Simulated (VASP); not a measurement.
# Si4O7 (a cell with a defect) in VASP: a series of runs

Si4O7 (a cell with a defect) is run at these levels: PBEsol; tasks: single point.

All numbers are computed with VASP 6.6.1; they aren't measurements. Logs are shortened: lines on timing, memory, paths and dates and some standing lists are left out, and cuts for length are marked.

## 1. The cell of the first run

The cell holds a defect, 11 atoms: a = 5.028 Å, b = 5.028 Å, c = 7.009 Å, α = 90.00°, β = 90.00°, γ = 90.00°.

## 2. Single point, PBEsol

INCAR reads:

```
SYSTEM = Si4O7
PREC     = Accurate       ! precision mode
ENCUT    = 520            ! plane-wave cutoff, eV
EDIFF    = 1E-6           ! SCF threshold, eV
ISMEAR   = 0              ! smearing method
SIGMA    = 0.05           ! smearing width, eV
LREAL    = .False.        ! projectors in reciprocal space
LASPH    = .True.         ! aspherical terms in the spheres
NELM     = 120            ! most SCF steps
ALGO     = Normal         ! electronic algorithm
ISIF     = 2              ! what is computed and relaxed
LWAVE    = .False.        ! write WAVECAR
LCHARG   = .True.         ! write CHGCAR
GGA      = PS             ! functional
LELF     = .True.         ! ELF
LVHAR    = .True.       
NBANDS   = 40             ! bands
GGA_COMPAT= .False.
```

KPOINTS reads:

```
regular mesh
0
Gamma
  4 4 4
  0 0 0
```

POSCAR reads:

```
Si4O7
1.0
    5.0280710683      0.0000000000      0.0000000000
    0.0000000000      5.0280710683      0.0000000000
    0.0000000000      0.0000000000      7.0088699743
Si O
4 7
Direct
    0.2980688188      0.2980688188      0.0000000000
    0.2019311812      0.7980688188      0.2500000000
    0.7019311812      0.7019311812      0.5000000000
    0.7980688188      0.2019311812      0.7500000000
    0.3980464015      0.7395636083      0.4283767439
    0.7604363917      0.8980464015      0.6783767439
    0.6019535985      0.2604363917      0.9283767439
    0.7395636083      0.3980464015      0.5716232561
    0.8980464015      0.7604363917      0.3216232561
    0.2183612891      0.2159709779      0.2868156369
    0.1019535985      0.2395636083      0.8216232561
```

Potentials or basis: VASP PAW PBE potentials, release 64 (Si, O).

Command:

```sh
> cat potpaw_PBE.64/Si/POTCAR potpaw_PBE.64/O/POTCAR > POTCAR
> mpirun -np 1 vasp_std > vasp.out
```

OUTCAR:

```text
SYSTEM = Si4O7
   PREC = Accurate
   ENCUT = 520
   EDIFF = 1E-6
   ISMEAR = 0
   LREAL = .False.
   LASPH = .True.
   NELM = 120
   ISIF = 2
   GGA = PS

 ion  position               nearest neighbor table
   1  0.298  0.298  0.000-  11 1.62   7 1.62  10 2.09   4 3.10   2 3.10   2 3.10   4 3.10
   2  0.202  0.798  0.250-   5 1.62   9 1.62  10 2.12   3 3.10   1 3.10   1 3.10   3 3.10
   3  0.702  0.702  0.500-   6 1.62   9 1.62   8 1.62   5 1.62   2 3.10   4 3.10   4 3.10   2 3.10

   4  0.798  0.202  0.750-   7 1.62   8 1.62   6 1.62  11 1.62   1 3.10   3 3.10   3 3.10   1 3.10

   5  0.398  0.740  0.428-   2 1.62   3 1.62
   6  0.760  0.898  0.678-   3 1.62   4 1.62
   7  0.602  0.260  0.928-   4 1.62   1 1.62
   8  0.740  0.398  0.572-   4 1.62   3 1.62
   9  0.898  0.760  0.322-   3 1.62   2 1.62
  10  0.218  0.216  0.287-   1 2.09   2 2.12
  11  0.102  0.240  0.822-   1 1.62   4 1.62

  LATTYP: Found a simple tetragonal cell.
 ALAT       =     5.0280710683
 C/A-ratio  =     1.3939480725

  Lattice vectors:

 A1 = (   5.0280710683,   0.0000000000,   0.0000000000)
 A2 = (   0.0000000000,   5.0280710683,   0.0000000000)
 A3 = (   0.0000000000,   0.0000000000,   7.0088699743)

Analysis of symmetry for initial positions (statically):
=====================================================================
 Subroutine PRICEL returns:
 Original cell was already a primitive cell.

 Routine SETGRP: Setting up the symmetry group for a
 simple tetragonal supercell.

 Subroutine GETGRP returns: Found  1 space group operations
 (whereof  1 operations were pure point group operations)
 out of a pool of 16 trial point group operations.

The static configuration has the point symmetry C_1 .

Analysis of symmetry for dynamics (positions and initial velocities):
=====================================================================
 Subroutine PRICEL returns:
 Original cell was already a primitive cell.

 Routine SETGRP: Setting up the symmetry group for a
 simple tetragonal supercell.

 Subroutine GETGRP returns: Found  1 space group operations
 (whereof  1 operations were pure point group operations)
 out of a pool of 16 trial point group operations.

The dynamic configuration has the point symmetry C_1 .

 Subroutine INISYM returns: Found  1 space group operations
 (whereof  1 operations are pure point group operations),
 and found     1 'primitive' translations

----------------------------------------------------------------------------------------

                                     Primitive cell

  volume of cell :     177.1947

  direct lattice vectors                    reciprocal lattice vectors
     5.028071068  0.000000000  0.000000000     0.198883426  0.000000000  0.000000000
     0.000000000  5.028071068  0.000000000     0.000000000  0.198883426  0.000000000
     0.000000000  0.000000000  7.008869974     0.000000000  0.000000000  0.142676352

  length of vectors
     5.028071068  5.028071068  7.008869974     0.198883426  0.198883426  0.142676352

  position of ions in fractional coordinates (direct lattice)
     0.298068819  0.298068819  0.000000000
     0.201931181  0.798068819  0.250000000
     0.701931181  0.701931181  0.500000000
     0.798068819  0.201931181  0.750000000
     0.398046401  0.739563608  0.428376744
     0.760436392  0.898046401  0.678376744
     0.601953599  0.260436392  0.928376744
     0.739563608  0.398046401  0.571623256
     0.898046401  0.760436392  0.321623256
     0.218361289  0.215970978  0.286815637
     0.101953599  0.239563608  0.821623256

  ion indices of the primitive-cell ions
   primitive index   ion index
                 1           1
                 2           2
                 3           3
                 4           4
                 5           5
                 6           6
                 7           7
                 8           8
                 9           9
                10          10
                11          11

----------------------------------------------------------------------------------------

 KPOINTS: regular mesh

Automatic generation of k-mesh.
 Grid dimensions read from file:
 generate k-points for:    4    4    4

 Generating k-lattice:

  Cartesian coordinates                     Fractional coordinates (reciprocal lattice)
     0.049720856  0.000000000  0.000000000     0.250000000  0.000000000  0.000000000
     0.000000000  0.049720856  0.000000000     0.000000000  0.250000000  0.000000000
     0.000000000  0.000000000  0.035669088     0.000000000  0.000000000  0.250000000

  Length of vectors
     0.049720856  0.049720856  0.035669088

  Shift w.r.t. Gamma in fractional coordinates (k-lattice)
     0.000000000  0.000000000  0.000000000

 Subroutine IBZKPT returns following result:
 ===========================================

 Found     36 irreducible k-points:

 Following reciprocal coordinates:
            Coordinates               Weight
  0.000000  0.000000  0.000000      1.000000
  0.250000  0.000000  0.000000      2.000000
  0.000000  0.250000  0.000000      2.000000
  0.500000  0.000000  0.000000      1.000000
  0.000000  0.500000  0.000000      1.000000
  0.250000  0.250000  0.000000      2.000000
[... 16 lines left out ...]
 -0.250000  0.500000  0.250000      2.000000
  0.500000 -0.250000  0.250000      2.000000
 [... further k-points ...]
   k-points           NKPTS =     36   k-points in BZ     NKDIM =     36   number of bands    NBANDS=     40
   number of dos      NEDOS =    301   number of ions     NIONS =     11
   total plane-waves  NPLWV =  86400
   dimension x,y,z NGX =    40 NGY =   40 NGZ =   54
   dimension x,y,z NGXF=    80 NGYF=   80 NGZF=  108
   ions per type =               4   7
   NGX,Y,Z   is equivalent  to a cutoff of  13.23, 13.23, 12.81 a.u.
   NGXF,Y,Z  is equivalent  to a cutoff of  26.45, 26.45, 25.62 a.u.
 SYSTEM =  Si4O7
   PREC   = accura    normal or accurate (medium, high low for compatibility)
   ISTART =      0    job   : 0-new  1-cont  2-samecut
   ICHARG =      2    charge: 1-file 2-atom 10-const
   ISPIN  =      1    spin polarized calculation?
   LNONCOLLINEAR =      F non collinear calculations
   LSORBIT =      F    spin-orbit coupling
   LASPH  =      T    aspherical Exc in radial PAW
   ENCUT  =  520.0 eV  38.22 Ry    6.18 a.u.   9.35  9.35 13.03*2*pi/ulx,y,z
   NELM   =    120;   NELMIN=  2; NELMDL= -5     # of ELM steps
   EDIFF  = 0.1E-05   stopping-criterion for ELM
   LREAL  =      F    real-space projection
   EDIFFG = 0.1E-04   stopping-criterion for IOM
   NSW    =      0    number of steps for IOM
   IBRION =     -1    ionic relax: 0-MD 1-quasi-New 2-CG
   NFREE  =      0    steps in history (QN), initial steepest desc. (CG)
   ISIF   =      2    stress and relaxation
   ISYM   =      2    0-nonsym 1-usesym 2-fastsym
   POTIM  = 0.5000    time-step for ionic-motion
   TEBEG  =    0.0;   TEEND  =   0.0 temperature during run
   PSTRESS=    0.0 pullay stress
   NELECT =      58.0000    total number of electrons
   NUPDOWN=      -1.0000    fix difference up-down
   EMIN   =  10.00;   EMAX   =-10.00  energy-range for DOS
   EFERMI =   0.00;   METHOD = LEGACY
   ISMEAR =     0;   SIGMA  =   0.05  broadening in eV -4-tet -1-fermi 0-gaus
   EFERMI_NEDOS =   21; number of points for ismear=-14 and -15
   IALGO  =     38    algorithm
   IMIX   =      4    mixing-type and parameters
     AMIX     =   0.40;   BMIX     =  1.00
     AMIX_MAG =   1.60;   BMIX_MAG =  1.00
  volume/ion in A,a.u.               =      16.11       108.71
  Fermi-wavevector in a.u.,A,eV,Ry     =   1.128238  2.132060 17.319128  1.272920
  Thomas-Fermi vector in A             =   2.264927
   LORBIT       =      0    0 simple, 1 ext, 2 COOP (PROOUT), +10 PAW based schemes
   GGA     = PS    functional components
   LHFCALC =     F    Hartree Fock is set to
   AEXX    =    0.0000 exact exchange contribution
   IVDW    =     0    specifies the selected vdW correction
   LEPSILON=     F    determine dielectric tensor
   LRPA    =     F    only Hartree local field effects (RPA)
 non-spin polarized calculation
 Gauss-broadening in eV      SIGMA  =   0.05
  energy-cutoff  :      520.00
  volume of cell :      177.19
 maximum number of plane-waves:      4815
 NGX is ok and might be reduce to    40

 number of electron      58.0000004 magnetization

 Free energy of the ion-electron system (eV)
  ---------------------------------------------------
  ext. energy  EPLUGINS =         0.00000000
  ---------------------------------------------------
  free energy    TOTEN  =       -83.71106302 eV

  energy without entropy =      -83.71106302  energy(sigma->0) =      -83.71106302

 E-fermi :   1.6806     XC(G=0):  -8.3779

 val. band max:        1.4288272383   @ k =   0.5000   0.5000   0.5000
 cond. band min:       3.0879507599   @ k =   0.0000   0.5000   0.0000
 fundamental gap:      1.6591235216
 Fermi energy:         1.6805592339

 k-point     1 :       0.0000    0.0000    0.0000
  band No.  band energies     occupation
      1     -19.9046      2.00000
      2     -19.0126      2.00000
      3     -18.4497      2.00000
      4     -18.1236      2.00000
      5     -17.7157      2.00000
      6     -17.3684      2.00000
[... 32 lines left out ...]
     39       9.3851      0.00000
     40      10.3638      0.00000

 k-point     2 :       0.2500    0.0000    0.0000
  band No.  band energies     occupation
      1     -19.7784      2.00000
      2     -18.9791      2.00000
      3     -18.6209      2.00000
      4     -18.0659      2.00000
      5     -17.7196      2.00000
      6     -17.5171      2.00000
[... 935 lines left out ...]
     39       9.7552      0.00000
     40      10.0011      0.00000

 k-point    24 :       0.5000   -0.2500    0.2500
  band No.  band energies     occupation
      1     -19.4869      2.00000
      2     -19.0992      2.00000
      3     -18.6970      2.00000
      4     -18.0201      2.00000
      5     -17.9171      2.00000
      6     -17.6020      2.00000
[... 32 lines left out ...]
     39       9.5634      0.00000
     40       9.8657      0.00000

 [... further k-points ...]
[... 5 lines left out ...]
  --------------------------------------------------------------------------------------
  -------------------------------------------------------------------------------------
  Total        1.5007876     -8.9037595    -10.6779627      0.2863028     -2.2938404      2.3341561
  in kB       13.5699737    -80.5069151    -96.5490857      2.5887212    -20.7406788     21.1052088
  external PRESSURE =     -54.4953424 kB  Pullay stress =       0.0000000 kB

 VOLUME and BASIS-vectors are now :
 -----------------------------------------------------------------------------
  energy-cutoff  :      520.00
  volume of cell :      177.19
      direct lattice vectors                 reciprocal lattice vectors
     5.028071068  0.000000000  0.000000000     0.198883426  0.000000000  0.000000000
     0.000000000  5.028071068  0.000000000     0.000000000  0.198883426  0.000000000
     0.000000000  0.000000000  7.008869974     0.000000000  0.000000000  0.142676352

 POSITION                                       TOTAL-FORCE (eV/Angst)
 -----------------------------------------------------------------------------------
      1.49871      1.49871      0.00000        -0.780191      1.110976      4.760063
      1.01532      4.01275      1.75222         0.347037      1.814960     -0.343358
      3.52936      3.52936      3.50443        -0.218600     -0.140134     -0.611418
      4.01275      1.01532      5.25665        -0.412671     -0.207292     -1.391177
      2.00141      3.71858      3.00244         0.436123     -0.230769      0.508536
      3.82353      4.51544      4.75465         0.104040      0.267342      0.486934
      3.02667      1.30949      6.50687        -0.567474      0.024722      0.667427
      3.71858      2.00141      4.00643         0.119227     -0.176496      0.642762
      4.51544      3.82353      2.25422        -0.403831     -0.171797     -0.009826
      1.09794      1.08592      2.01025         0.815882     -2.287768     -5.411441
      0.51263      1.20454      5.75865         0.560457     -0.003744      0.701498
 -----------------------------------------------------------------------------------
    total drift:                                0.000284      0.000156      0.000509

  FREE ENERGIE OF THE ION-ELECTRON SYSTEM (eV)
  ---------------------------------------------------
  free  energy   TOTEN  =       -83.7110630153 eV

  energy  without entropy=      -83.7110630153  energy(sigma->0) =      -83.71106302
```

Run time: 5.4 min. Hardware: 1 thread of Oxide Virtual Turin-like, shared host; peak memory 0.34 GiB.

What came out:

* Free energy: -83.7111 eV
* Pressure: -5.4 GPa
* Largest force: 5.932 eV/Å
* Band gap on the k mesh: 1.66 eV

Forces on the atoms (eV/Å):
```
Si  -0.780  1.111  4.760
Si   0.347  1.815 -0.343
Si  -0.219 -0.140 -0.611
Si  -0.413 -0.207 -1.391
O    0.436 -0.231  0.509
O    0.104  0.267  0.487
O   -0.567  0.025  0.667
O    0.119 -0.176  0.643
O   -0.404 -0.172 -0.010
O    0.816 -2.288 -5.411
O    0.560 -0.004  0.701
```

Levels at points of the mesh, in eV from the valence-band top:
```
           k point  band 26  band 27  band 28  band 29  band 30  band 31  band 32  band 33
(0.00, 0.00, 0.00)    -2.36    -1.91    -0.83    -0.69     2.33     3.33     5.24     5.52
(0.50, 0.00, 0.00)    -2.45    -1.71    -0.91    -0.47     2.29     3.62     4.33     5.73
(0.00, 0.50, 0.00)    -2.48    -2.22    -0.67    -0.03     1.66     4.25     5.40     5.81
(0.50, 0.50, 0.00)    -2.70    -2.53    -0.67    -0.07     1.78     4.64     5.14     5.91
(0.00, 0.00, 0.50)    -2.34    -1.87    -0.85    -0.48     2.16     3.41     4.70     5.44
(0.50, 0.00, 0.50)    -2.49    -1.73    -0.85    -0.54     2.38     3.69     4.68     5.58
(0.00, 0.50, 0.50)    -2.51    -2.23    -0.64    -0.05     1.75     4.35     5.59     5.86
(0.50, 0.50, 0.50)    -2.82    -2.30    -0.67     0.00     1.83     4.50     5.26     5.88
```

Caveat: the cell differs from its parent crystal (atoms taken out, atom 10 moved 0.875 of the way to it and +0.900 Å across, host rigid); the PAW data sets were made with another functional, which shifts forces and pressure a little.

(Continued in part 2 of 3.)
